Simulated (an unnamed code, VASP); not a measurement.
**One calculation of ZrH, two programs**

```xyz
4
Lattice="3.1779 0.0000 0.0000 0.0000 3.1779 0.0000 0.0000 0.0000 4.9480" Properties=species:S:1:pos:R:3 pbc="T T T"
Zr    0.0000    1.5890    0.0000
Zr    1.5890    0.0000    2.4740
H     0.0000    0.0000    3.7110
H     0.0000    0.0000    1.2370
```

Change from the starting cell: equal xx and yy strain of -2 %.

Alike in both runs: task single point; functional PBEsol; k mesh 9 × 9 × 6; occupations fermi-dirac, width 0.02 eV; no spin polarisation.

```csv
,VASP,unnamed code
version,VASP 6.6.1,unnamed code
potentials or method,"VASP PAW PBE potentials, release 64 (Zr_sv, H), cutoff 500 eV","all-electron LAPW, scalar-relativistic"
```

|  | VASP | unnamed code | unnamed code less VASP |
| --- | --- | --- | --- |
| pressure (GPa) | 2.2 | 2.2 | -0.02 |
| traceless stress, the component that is largest in VASP (GPa) | 0.67 | 0.67 | +0.001 |

VASP's potentials were made for PBE, not for PBEsol. The unnamed code ran all-electron here, and VASP with PAW potentials.

Time and hardware:

- unnamed code: 17 s of wall time on 1 thread of an Intel Xeon 6975P-C (Granite Rapids), started by `dft run input.yaml --threads 1 --pin off --max-ram 4096MiB --backend cpu --events-out ev --progress --plain --runs-dir out`.

Each run was timed once on a host shared with other jobs, which can slow it. A run may also have computed things that aren't shown. The unnamed code was a development build.
